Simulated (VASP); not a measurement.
AlAs: single point with PBE+D3(BJ)

AlAs, a slab with vacuum:

```
CELL_PARAMETERS angstrom
4.03816 0.00000 0.00000
-2.01908 3.49715 0.00000
0.00000 0.00000 18.41728
ATOMIC_POSITIONS crystal
Al 0.33333 0.66667 0.26924
As 0.66667 0.33333 0.24434
```

- Program: VASP 6.6.1
- Task: single point
- Functional: PBE
- Dispersion: D3(BJ)
- Potentials or basis: VASP PAW PBE potentials, release 64 (Al, As)
- Cutoff: 400 eV
- k mesh: 9 × 9 × 1
- Occupations: gaussian, width 0.05 eV
- Spin: no spin polarisation
- Dipole correction: yes
- Further INCAR settings: ALGO = Normal; EDIFF = 1e-06; NBANDS = 11; NELMDL = -8

The largest force is 0.003 eV/Å. The band gap on the k mesh is 1.80 eV, indirect (least direct gap 2.15 eV) and the dispersion energy per atom is -0.132 eV.

Forces in eV/Å, atoms in the order of the input:
```
Al   0.000  0.000  0.003
As   0.000  0.000 -0.003
```

Levels at points of the mesh, in eV from the valence-band top:
```csv
k point,band 1,band 2,band 3,band 4,band 5,band 6,band 7,band 8,band 9
"(0.00, 0.00, 0.00)",-10.88,-2.07,-0.53,-0.53,1.80,3.71,4.78,4.78,5.06
```

Run time: 26 s on 1 thread of Intel(R) Xeon(R) 6975P-C (Granite Rapids) (shared host), peak memory 0.29 GiB.
